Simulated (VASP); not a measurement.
# LiSi8O16 (a cell with a defect) in VASP: notebook

Runs on LiSi8O16 (a cell with a defect). Level: PBE. Tasks: single point.

Program: VASP 6.6.1. These are calculated values, not measurements. Logs are shortened: lines on timing, memory, paths and dates and some standing lists are left out, and cuts for length are marked.

## 1. The cell of the first run

The cell holds a defect, 25 atoms: a = 8.726 Å, b = 8.726 Å, c = 7.186 Å, α = 65.69°, β = 65.69°, γ = 48.63°.

## 2. Single point, PBE

INCAR reads:

```
SYSTEM = LiSi8O16
  PREC = Accurate
  ENCUT = 520
  EDIFF = 1E-7
  ISMEAR = -1
  SIGMA = 0.01
  LREAL = Auto
  LASPH = .True.
  NELM = 60
  ALGO = Normal
  ISIF = 2
  LWAVE = .False.
  LCHARG = .False.
  GGA = PE
  NELECT = 130.0
  NBANDS = 84
```

KPOINTS reads:

```
Automatic mesh
0
Gamma
  1 1 1
  0 0 0
```

POSCAR reads:

```
LiSi8O16
1.0
    0.0000000000      5.0813926900      7.0944098900
    5.0813926900      0.0000000000      7.0944098900
    5.0813926900      5.0813926900      0.0000000000
Si O Li
8 16 1
Direct
    0.2485743877      0.2546150003      0.4543886419
    0.7438547824      0.7552641868      0.9557894030
    0.0799533655      0.6713109786      0.1233193371
    0.5746569887      0.1718070236      0.6279484376
    0.4233525199      0.8338020584      0.3753769469
    0.9180296782      0.3363686990      0.8762157543
    0.0010545221      0.0018422069      0.2936574875
    0.5029602113      0.5026300377      0.7912152583
    0.0911723329      0.2356664034      0.6726788130
    0.5924084810      0.7336662367      0.1738835308
    0.4871425687      0.3455755984      0.7475781320
    0.9898203113      0.8431784444      0.2477878328
    0.4139823803      0.2676039757      0.4867435850
    0.9115400016      0.7763197183      0.9787031103
    0.2002777565      0.8749652615      0.4045929770
    0.7058510269      0.3704290035      0.8905621709
    0.0059440877      0.1710912575      0.0880363677
    0.5163773247      0.6668080744      0.5813857984
    0.3768070318      0.0517731702      0.3566437177
    0.8786672433      0.5513722747      0.8577054109
    0.2850086647      0.6431938721      0.9481822678
    0.8105656065      0.1026991592      0.4920034080
    0.1156527821      0.4609549147      0.2846920009
    0.6045921877      0.9639552338      0.7949395772
    0.0210455684     -0.0877525117      0.7006862429
```

Potentials or basis: VASP PAW PBE potentials, release 64 (Si, O, Li_sv).

Command:

```sh
> cat potpaw_PBE.64/Si/POTCAR potpaw_PBE.64/O/POTCAR potpaw_PBE.64/Li_sv/POTCAR > POTCAR
> mpirun -np 1 vasp_gam > vasp.out
```

OUTCAR:

```text
SYSTEM = LiSi8O16
   PREC = Accurate
   ENCUT = 520
   EDIFF = 1E-7
   ISMEAR = -1
   LREAL = Auto
   LASPH = .True.
   NELM = 60
   ISIF = 2
   GGA = PE
   NELECT = 130.0

 ion  position               nearest neighbor table
   1  0.249  0.255  0.454-  19 1.62  13 1.63  23 1.63   9 1.64   4 3.10   3 3.12   5 3.12   6 3.14

   2  0.744  0.755  0.956-  10 1.62  24 1.62  20 1.62  14 1.67   5 3.10   6 3.11   4 3.11
   3  0.080  0.671  0.123-  23 1.61  12 1.62  21 1.63  14 1.67   1 3.12   7 3.14
   4  0.575  0.172  0.628-  13 1.62  11 1.62  24 1.62  22 1.66   1 3.10   2 3.11   8 3.15
   5  0.423  0.834  0.375-  19 1.62  10 1.62  18 1.62  15 1.66   2 3.10   8 3.12   1 3.12
   6  0.918  0.336  0.876-  20 1.62  16 1.63  17 1.64   9 1.64   2 3.11   8 3.12   7 3.14   1 3.14

   7  0.001  0.002  0.294-  17 1.61  12 1.62  22 1.65  15 1.66  25 2.75   6 3.14   3 3.14
   8  0.503  0.503  0.791-  11 1.62  18 1.62  16 1.62  21 1.64   5 3.12   6 3.12   4 3.15
   9  0.091  0.236  0.673-   6 1.64   1 1.64
  10  0.592  0.734  0.174-   5 1.62   2 1.62
  11  0.487  0.346  0.748-   4 1.62   8 1.62
  12  0.990  0.843  0.248-   7 1.62   3 1.62
  13  0.414  0.268  0.487-   4 1.62   1 1.63
  14  0.912  0.776  0.979-   3 1.67   2 1.67  25 2.07
  15  0.200  0.875  0.405-   7 1.66   5 1.66  25 2.06
  16  0.706  0.370  0.891-   8 1.62   6 1.63
  17  0.006  0.171  0.088-   7 1.61   6 1.64
  18  0.516  0.667  0.581-   5 1.62   8 1.62
  19  0.377  0.052  0.357-   5 1.62   1 1.62
  20  0.879  0.551  0.858-   2 1.62   6 1.62
  21  0.285  0.643  0.948-   3 1.63   8 1.64
  22  0.811  0.103  0.492-   7 1.65   4 1.66  25 2.14
  23  0.116  0.461  0.285-   3 1.61   1 1.63
  24  0.605  0.964  0.795-   2 1.62   4 1.62
  25  0.021  0.912  0.701-  15 2.06  14 2.07  22 2.14   7 2.75

  LATTYP: Found a body centered tetragonal cell.
 ALAT       =     7.1861744579
 C/A-ratio  =     1.9744608015

  Lattice vectors:

 A1 = (  -5.0813926900,   0.0000000000,   7.0944098900)
 A2 = (   5.0813926900,   0.0000000000,   7.0944098900)
 A3 = (   0.0000000000,   5.0813926900,  -7.0944098900)

Analysis of symmetry for initial positions (statically):
=====================================================================
 Subroutine PRICEL returns:
 Original cell was already a primitive cell.

 Routine SETGRP: Setting up the symmetry group for a
 body centered tetragonal supercell.

 Subroutine GETGRP returns: Found  1 space group operations
 (whereof  1 operations were pure point group operations)
 out of a pool of 16 trial point group operations.

The static configuration has the point symmetry C_1 .
[... 140 lines left out ...]
   NFREE  =      0    steps in history (QN), initial steepest desc. (CG)
   ISIF   =      2    stress and relaxation
   ISYM   =      2    0-nonsym 1-usesym 2-fastsym
   POTIM  = 0.5000    time-step for ionic-motion
   TEBEG  =    0.0;   TEEND  =   0.0 temperature during run
   PSTRESS=    0.0 pullay stress
   NELECT =     130.0000    total number of electrons
   NUPDOWN=      -1.0000    fix difference up-down
   EMIN   =  10.00;   EMAX   =-10.00  energy-range for DOS
   EFERMI =   0.00;   METHOD = LEGACY
   ISMEAR =    -1;   SIGMA  =   0.01  broadening in eV -4-tet -1-fermi 0-gaus
   EFERMI_NEDOS =   21; number of points for ismear=-14 and -15
   IALGO  =     38    algorithm
   IMIX   =      4    mixing-type and parameters
     AMIX     =   0.40;   BMIX     =  1.00
     AMIX_MAG =   1.60;   BMIX_MAG =  1.00
  volume/ion in A,a.u.               =      14.65        98.89
  Fermi-wavevector in a.u.,A,eV,Ry     =   1.159005  2.190202 18.276609  1.343293
  Thomas-Fermi vector in A             =   2.295602
   LORBIT       =      0    0 simple, 1 ext, 2 COOP (PROOUT), +10 PAW based schemes
   GGA     = PE    functional components
   LHFCALC =     F    Hartree Fock is set to
   AEXX    =    0.0000 exact exchange contribution
   IVDW    =     0    specifies the selected vdW correction
   LEPSILON=     F    determine dielectric tensor
   LRPA    =     F    only Hartree local field effects (RPA)
 non-spin polarized calculation
  energy-cutoff  :      520.00
  volume of cell :      366.36
 maximum number of plane-waves:      4932
 NGX is ok and might be reduce to    70

 number of electron     129.9999995 magnetization

 Free energy of the ion-electron system (eV)
  ---------------------------------------------------
  ext. energy  EPLUGINS =         0.00000000
  ---------------------------------------------------
  free energy    TOTEN  =      -196.01891563 eV

  energy without entropy =     -196.01891563  energy(sigma->0) =     -196.01891563

 E-fermi :   0.1718     XC(G=0):  -8.1892

 val. band max:       -0.0671315392   @ k =   0.0000   0.0000   0.0000
 cond. band min:       5.3136168539   @ k =   0.0000   0.0000   0.0000
 fundamental gap:      5.3807483930
 Fermi energy:         0.1718329368

 k-point     1 :       0.0000    0.0000    0.0000
  band No.  band energies     occupation
      1     -43.8192      2.00000
      2     -19.3723      2.00000
      3     -18.6630      2.00000
      4     -18.5139      2.00000
      5     -18.4739      2.00000
      6     -18.4530      2.00000
[... 69 lines left out ...]
     76       9.2168      0.00000
     77       9.2818      0.00000
 [bands above 77 left out]

------------------------ aborting loop because EDIFF is reached ----------------------------------------

  FORCE on cell =-STRESS in cart. coord.  units (eV):
  Direction    XX          YY          ZZ          XY          YZ          ZX
  --------------------------------------------------------------------------------------
  -------------------------------------------------------------------------------------
  Total       -7.1050367     -9.8277726     -8.4408615     -0.0136663     -0.7860520      0.6282365
  in kB      -31.0717076    -42.9787613    -36.9135291     -0.0597654     -3.4375583      2.7474003
  external PRESSURE =     -36.9879993 kB  Pullay stress =       0.0000000 kB

 VOLUME and BASIS-vectors are now :
 -----------------------------------------------------------------------------
  energy-cutoff  :      520.00
  volume of cell :      366.36
      direct lattice vectors                 reciprocal lattice vectors
     0.000000000  5.081392690  7.094409890    -0.098398221  0.098398221  0.070478025
     5.081392690  0.000000000  7.094409890     0.098398221 -0.098398221  0.070478025
     5.081392690  5.081392690  0.000000000     0.098398221  0.098398221 -0.070478025

 POSITION                                       TOTAL-FORCE (eV/Angst)
 -----------------------------------------------------------------------------------
      3.60273      3.57203      3.56983        -0.016527     -0.021996      0.004766
      8.69454      8.63656     10.63536        -0.013518      0.008925     -0.008264
      4.03783      1.03291      5.32978         0.013496     -0.017971     -0.008149
      4.06387      6.11091      5.29572         0.015204     -0.024221      0.012234
      6.14431      4.05866      8.91877        -0.015364      0.024616     -0.006269
      6.16162      9.11727      8.89922        -0.005476      0.024474      0.004330
[... 17 lines left out ...]
      8.93764      7.11157     11.12792         0.001261     -0.002988      0.002411
      8.19595      3.66740      6.62116         0.003525     -0.000043      0.009148
 -----------------------------------------------------------------------------------
    total drift:                                0.002047     -0.004753     -0.003744

  FREE ENERGIE OF THE ION-ELECTRON SYSTEM (eV)
  ---------------------------------------------------
  free  energy   TOTEN  =      -196.0189156299 eV

  energy  without entropy=     -196.0189156299  energy(sigma->0) =     -196.01891563
```

stdout:

```text
POSCAR found type information on POSCAR SiO Li
 POSCAR found :  3 types and      25 ions
 scaLAPACK will be used
 LDA part: xc-table for (Slater+PW92), standard interpolation
 POSCAR, INCAR and KPOINTS ok, starting setup
 FFT: planning ... GRIDC
 FFT: planning ... GRID_SOFT
 FFT: planning ... GRID
 WAVECAR not read
 entering main loop
 the old and the new charge density differ
 old charge density:   131.00000 new  130.00000
    0.402E+01
```

It took 62 s on 1 thread of Intel Xeon Platinum 8488C (Sapphire Rapids), shared host; peak memory 0.52 GiB.

Results:

```
Free energy   : -196.0189 eV
Largest force : 0.031 eV/Å
```

Forces on the atoms (eV/Å):
```
Si  -0.017 -0.022  0.005
Si  -0.014  0.009 -0.008
Si   0.013 -0.018 -0.008
Si   0.015 -0.024  0.012
Si  -0.015  0.025 -0.006
Si  -0.005  0.024  0.004
Si   0.013  0.023 -0.009
Si   0.018  0.008  0.000
O   -0.002  0.000  0.005
O    0.003 -0.001  0.013
O    0.000  0.000  0.015
O   -0.004 -0.001  0.012
O   -0.001  0.006 -0.014
O   -0.004 -0.007 -0.010
O   -0.007 -0.009  0.015
O   -0.008  0.000  0.011
O    0.001 -0.018  0.002
O    0.002 -0.011 -0.019
O    0.001  0.003 -0.006
O   -0.004  0.000 -0.015
O   -0.007  0.002 -0.007
O    0.006  0.004 -0.012
O    0.008  0.011  0.008
O    0.001 -0.003  0.002
Li   0.004  0.000  0.009
```

Caveat: the k points lie up to 0.98 Å⁻¹ apart, too coarse for converged energies, forces and pressures; the cell carries a net charge on a neutralising background, which shifts energy and pressure; the cell is charged against a uniform background, so pressure and absolute levels hang on convention; the cutoff is under 1.25 times the usual one of these potentials, so pressure, stress and relaxed cells hold a basis-set (Pulay) error.

## 3. Single point, PBE

INCAR reads:

```
SYSTEM = LiSi8O16
PREC = Accurate
ENCUT = 520
EDIFF = 1E-7
ISMEAR = -1
SIGMA = 0.01
LREAL = Auto
LASPH = .True.
NELM = 80
ALGO = Normal
ISIF = 2
LWAVE = .False.
LCHARG = .True.
GGA = PE
LELF = .True.
LVHAR = .True.
NELECT = 130.0
NBANDS = 84
```

KPOINTS reads:

```
regular mesh
0
Gamma
  1 1 1
  0 0 0
```

POSCAR reads:

```
LiSi8O16
1.0
    0.0000000000      5.0813926900      7.0944098900
    5.0813926900      0.0000000000      7.0944098900
    5.0813926900      5.0813926900      0.0000000000
Si O Li
8 16 1
Direct
    0.2562270099      0.2481799882      0.4570124271
    0.7579866069      0.7492103572      0.9513244646
    0.0833045597      0.6699283448      0.1262035958
    0.5802477904      0.1689380372      0.6310492611
    0.4222487761      0.8306610105      0.3738623148
    0.9222247542      0.3333019246      0.8720283543
    0.0000901287      0.0011629619      0.2950390458
    0.5001209171      0.4964517237      0.8001362199
    0.0935260085      0.2329627390      0.6700430597
    0.6060626623      0.7195128590      0.1749188087
    0.4877915270      0.3306327570      0.7697671574
    0.9862942054      0.8407791092      0.2580459777
    0.4139890693      0.2664508886      0.4953296652
    0.9120220753      0.7667605692      0.9970086069
    0.2070514853      0.8757930203      0.3842594347
    0.7067076553      0.3753675324      0.8872552992
    0.0003928418      0.1782130851      0.0912812071
    0.5305338168      0.6332356752      0.5648573224
    0.3899844796      0.0368918368      0.3685110348
    0.8887290474      0.5440241205      0.8575870788
    0.2947330260      0.6368212945      0.9618937354
    0.7926573166      0.1447879314      0.4643643346
    0.1242091730      0.4522841096      0.2846522552
    0.6246056733      0.9513678276      0.7832751270
   -0.2390206687      0.4230377323      0.3508809487
```

Potentials or basis: VASP PAW PBE potentials, release 64 (Si, O, Li_sv).

Command:

```sh
> cat potpaw_PBE.64/Si/POTCAR potpaw_PBE.64/O/POTCAR potpaw_PBE.64/Li_sv/POTCAR > POTCAR
> mpirun -np 1 vasp_gam > vasp.out
```

Run time: 67 s. Hardware: 1 thread of Intel Xeon Platinum 8488C (Sapphire Rapids), shared host; peak memory 0.52 GiB.

Results (log left out):

* Free energy: -196.0185 eV
* Largest force: 0.037 eV/Å

Forces on the atoms (eV/Å):
```
Si  -0.019 -0.023 -0.002
Si  -0.007 -0.017  0.011
Si   0.024 -0.009  0.002
Si  -0.003 -0.011 -0.015
Si  -0.015  0.012  0.001
Si  -0.021  0.027 -0.013
Si   0.016  0.012 -0.007
Si   0.018  0.019  0.004
O    0.002 -0.002  0.014
O    0.005 -0.008  0.012
O   -0.001  0.002  0.014
O   -0.012  0.005  0.005
O   -0.001  0.010 -0.009
O    0.000  0.001 -0.012
O    0.002 -0.006  0.010
O   -0.002 -0.010  0.011
O   -0.006 -0.017 -0.003
O   -0.012  0.007 -0.017
O    0.007 -0.001 -0.008
O    0.001  0.006 -0.006
O   -0.002 -0.008 -0.010
O    0.013 -0.009  0.001
O    0.001  0.003  0.009
O    0.003  0.004  0.007
Li   0.007  0.011  0.001
```

Levels at points of the mesh, in eV from the Fermi level:
| k point | band 61 | band 62 | band 63 | band 64 | band 65 | band 66 | band 67 | band 68 | band 69 | band 70 |
| --- | --- | --- | --- | --- | --- | --- | --- | --- | --- | --- |
| (0.00, 0.00, 0.00) | -0.99 | -0.98 | -0.75 | -0.62 | -0.41 | 4.97 | 7.60 | 8.13 | 8.16 | 8.23 |

Caveat: the k points lie up to 0.98 Å⁻¹ apart, too coarse for converged energies, forces and pressures; the cell carries a net charge on a neutralising background, which shifts energy and pressure; the cell is charged against a uniform background, so pressure and absolute levels hang on convention; the cutoff is under 1.25 times the usual one of these potentials, so pressure, stress and relaxed cells hold a basis-set (Pulay) error.

## 4. Single point, PBE

INCAR reads:

```
SYSTEM = LiSi8O16
PREC     = Accurate       ! precision mode
ENCUT    = 520            ! plane-wave cutoff, eV
EDIFF    = 1E-6           ! SCF threshold, eV
ISMEAR   = -1             ! smearing method
SIGMA    = 0.01           ! smearing width, eV
LREAL    = Auto         
LASPH    = .True.         ! aspherical terms in the spheres
NELM     = 60             ! most SCF steps
ALGO     = Normal         ! electronic algorithm
ISIF     = 2              ! what is computed and relaxed
LWAVE    = .False.        ! write WAVECAR
LCHARG   = .False.        ! write CHGCAR
GGA      = PE             ! functional
NBANDS   = 84             ! bands
NELECT   = 130.0
```

KPOINTS reads:

```
Automatic mesh
0
Gamma
  1 1 1
  0 0 0
```

POSCAR reads:

```
LiSi8O16
1.0
    0.0000000000      5.0813926900      7.0944098900
    5.0813926900      0.0000000000      7.0944098900
    5.0813926900      5.0813926900      0.0000000000
Si O Li
8 16 1
Direct
    0.2485743768      0.2546150435      0.4543886135
    0.7438548166      0.7552640903      0.9557894594
    0.0799532783      0.6713110386      0.1233193406
    0.5746569265      0.1718071322      0.6279484168
    0.4233525568      0.8338020393      0.3753768954
    0.9180296753      0.3363686662      0.8762158310
    0.0010545058      0.0018422820      0.2936574150
    0.5029602080      0.5026299835      0.7912153067
    0.0911723467      0.2356663948      0.6726788722
    0.5924085223      0.7336662529      0.1738835629
    0.4871426309      0.3455755362      0.7475781205
    0.9898202848      0.8431784003      0.2477878639
    0.4139823661      0.2676039920      0.4867435331
    0.9115400865      0.7763196771      0.9787031176
    0.2002777929      0.8749652672      0.4045929950
    0.7058510469      0.3704290270      0.8905620814
    0.0059441274      0.1710911749      0.0880364069
    0.5163772825      0.6668080889      0.5813857405
    0.3768069906      0.0517732645      0.3566437044
    0.8786671824      0.5513722652      0.8577054104
    0.2850086165      0.6431938840      0.9481822393
    0.8105656956      0.1026991284      0.4920033841
    0.1156527313      0.4609549166      0.2846920411
    0.6045922381      0.9639551355      0.7949396292
    0.0210456192     -0.0877525064      0.7006862413
```

Command:

```sh
> cat potpaw_PBE.64/Si/POTCAR potpaw_PBE.64/O/POTCAR potpaw_PBE.64/Li_sv/POTCAR > POTCAR
> mpirun -np 1 vasp_gam > vasp.out
```

It took 57 s on 1 thread of Intel Xeon Platinum 8488C (Sapphire Rapids), shared host; peak memory 0.5 GiB.

Results (log left out):

| Item | Value |
| --- | --- |
| Free energy | -196.0189 eV |
| Largest force | 0.031 eV/Å |

Forces on the atoms (eV/Å):
```
Si  -0.016 -0.022  0.005
Si  -0.014  0.009 -0.008
Si   0.014 -0.018 -0.008
Si   0.015 -0.024  0.012
Si  -0.015  0.025 -0.006
Si  -0.006  0.025  0.004
Si   0.013  0.023 -0.009
Si   0.018  0.008  0.000
O   -0.002  0.000  0.005
O    0.003 -0.001  0.013
O    0.000  0.000  0.015
O   -0.004 -0.001  0.012
O   -0.001  0.006 -0.014
O   -0.004 -0.007 -0.010
O   -0.007 -0.009  0.015
O   -0.008  0.000  0.011
O    0.002 -0.018  0.002
O    0.002 -0.011 -0.019
O    0.001  0.003 -0.006
O   -0.004  0.000 -0.015
O   -0.007  0.002 -0.007
O    0.006  0.004 -0.012
O    0.008  0.011  0.008
O    0.001 -0.003  0.002
Li   0.004  0.000  0.009
```

Levels at points of the mesh, in eV from the Fermi level:
```
           k point  band 63  band 64  band 65  band 66  band 67  band 68
(0.00, 0.00, 0.00)    -0.58    -0.45    -0.24     5.14     7.77     8.29
```

Caveat: the k points lie up to 0.98 Å⁻¹ apart, too coarse for converged energies, forces and pressures; the cell carries a net charge on a neutralising background, which shifts energy and pressure; the cell is charged against a uniform background, so pressure and absolute levels hang on convention; the cutoff is under 1.25 times the usual one of these potentials, so pressure, stress and relaxed cells hold a basis-set (Pulay) error.

[end of part 1 of 2]
